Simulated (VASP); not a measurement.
Crystal: Tm3F.

```
Tm F
1.0
     3.46563    0.00000    0.00000
     0.00000    3.50969    0.00000
    -3.16434    0.00000   17.04267
Tm F
6 2
Direct
  0.94004 0.51214 0.25279
  0.94004 0.48786 0.75279
  0.58161 0.00987 0.39657
  0.58161 0.99013 0.89657
  0.30757 0.01286 0.11475
  0.30757 0.98714 0.61475
  0.17031 0.99314 0.98570
  0.17031 0.00686 0.48570
```

```yaml
Program: VASP 6.6.1
Task: relaxation of cell and atoms
Functional: PBE
Potentials_or_basis: VASP PAW PBE potentials, release 64 (Tm_3, F), 4f in core
Cutoff: 600 eV
k_mesh: 6 × 6 × 1
Occupations: gaussian, width 0.1 eV
Spin: no spin polarisation
```

At the start: pressure 1.3 GPa; volume 25.91 Å³/atom.

Question: How do energy, volume and symmetry change on relaxing?

Answer: Over 8 steps the energy falls by 4.8 meV/atom and the volume is 26.66 Å³/atom (+2.9 %); space group Pc (No. 7, to 0.1 Å) before, Pmn2_1 (No. 31, to 0.1 Å).

The path:
```tsv
step	energy change (eV)	largest force (eV/Å)	pressure (GPa)	volume (Å³)
1	0.0000	0.1193	1.29	207.29
2	-0.0273	0.0449	-0.29	213.61
3	-0.0276	0.0444	-0.13	212.98
4	-0.0339	0.0598	-0.06	213.13
5	-0.0361	0.0809	-0.01	213.26
6	-0.0361	0.0835	-0.01	213.28
7	-0.0376	0.0486	-0.01	213.28
8	-0.0383	0.0300	-0.02	213.28
```

Final structure:
```
CELL_PARAMETERS angstrom
3.52611 0.00000 -0.03029
0.00000 3.56937 0.00000
-3.37022 0.00000 16.97516
ATOMIC_POSITIONS crystal
Tm 0.94168 0.51177 0.25278
Tm 0.94168 0.48823 0.75278
Tm 0.58333 0.01052 0.39656
Tm 0.58333 0.98948 0.89656
Tm 0.30501 0.01151 0.11578
Tm 0.30501 0.98849 0.61578
F 0.16950 0.99390 0.98469
F 0.16950 0.00610 0.48469
```

Caveat: the k points lie up to 0.37 Å⁻¹ apart in the final cell, too coarse for converged energies and pressures of a metal; the run has no spin polarisation.

The PBE cell relaxation behind this (8 atoms in its input) took 11 min of wall time on one MPI rank of AMD EPYC 9R45 (Zen 5). Launch command: `mpirun -np 1 vasp_std > vasp.out`. The host was shared, so the time is rough.
